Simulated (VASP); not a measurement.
Runs of VASP 6.6.1 on Li. The structure is that of space group Im-3m (No. 229), or close to it. The cells are those of the table. 

| task | level | cell | gap on the mesh (eV) | pressure (GPa) | relaxed volume (Å³/atom) |
| --- | --- | --- | --- | --- | --- |
| single point | revPBE+D3(BJ) | a = 2.826 Å, angles 109.5°, 1 atom | none | -0.2 | - |
| relaxation of cell and atoms | revPBE+D3(BJ) | relaxed from a = 3.039 Å, angles 109.5°, 1 atom | none | 0.1 | (a) |
| single point | RPBE | a = 3.013 Å, angles 109.5°, 1 atom | none | -0.2 | - |
| relaxation of cell and atoms | RPBE | relaxed from a = 3.039 Å, angles 109.5°, 1 atom | none | 0.0 | 20.80 |

Alike in all rows: potentials or basis VASP PAW PBE potentials, release 64 (Li_sv); no spin polarisation; k mesh 11 × 11 × 11; cutoff (eV) 750; smearing fermi-dirac 0.1 eV.

Question: Estimate the missing entries.

Answer: (a) 17.22.

Caveats: the PAW data sets were made with another functional, which shifts forces and pressure a little; the volume moved by over 15 % at a fixed basis, so the end points are rough (at least some runs).

A gap of «none» marks levels without a gap at the run's occupations.

Wall time of the runs: RPBE single point, 12 s; revPBE+D3(BJ) single point, 15 s; revPBE+D3(BJ) cell relaxation, 24 s; RPBE cell relaxation, 26 s. They ran on one MPI rank of Intel Xeon 8481C. Launch command: `mpirun -np 1 vasp_std > vasp.out`. This isn't a like-for-like benchmark. The hosts were shared, so the times are rough.
